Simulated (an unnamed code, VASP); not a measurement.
## Pt: VASP beside the unnamed code

```xyz
1
Lattice="0.0973 1.9760 1.9760 1.9760 0.0973 1.9760 1.9760 1.9760 0.0973" Properties=species:S:1:pos:R:3 pbc="T T T"
Pt    0.0000    0.0000    0.0000
```

Change from the starting cell: equal engineering shear yz, xz and xy +0.0500, equal normal strain along x, y and z -0.0100.

Alike in both runs: task single point; functional LDA; k mesh 20 × 20 × 20; occupations gaussian, width 0.15 eV; no spin polarisation.

```csv
,VASP,unnamed code
version,VASP 6.6.1,unnamed code
potentials or method,"VASP PAW LDA potentials, release 64 (Pt), cutoff 520 eV","scalar-relativistic, plane waves, PAW"
valence electrons in the cell,10,18
```

The unnamed code gave:

```
gap on the k mesh at the Fermi level (eV)                     : none
pressure (GPa)                                                : 12.9
traceless stress, the component that is largest in VASP (GPa) : -5.69
```

Question: What did VASP give for the same quantities?

Answer: gap on the k mesh at the Fermi level (eV): none; pressure (GPa): 13.9; traceless stress, the component that is largest in VASP (GPa): -5.84.

LDA's correlation is that of Perdew and Zunger in VASP and of Perdew and Wang (1992) in the unnamed code. A gap of «none» marks a metal or a gap that the smearing closes. VASP's potentials hold 10 valence electrons a cell and the unnamed code's 18, so a difference there can come from the potentials and not from the codes.

Neither program's run includes spin-orbit coupling.

Cost of the runs:

- unnamed code: 4.3 s of wall time on 1 thread of an Intel Xeon 6975P-C (Granite Rapids), started by `dft run input.yaml --threads 1 --pin off --max-ram 2048MiB --backend cpu --events-out ev --progress --plain --runs-dir out`.

Each time is that of a single run on a shared host, so it is rough. A run may also have computed things that aren't shown. The unnamed code was a development build.
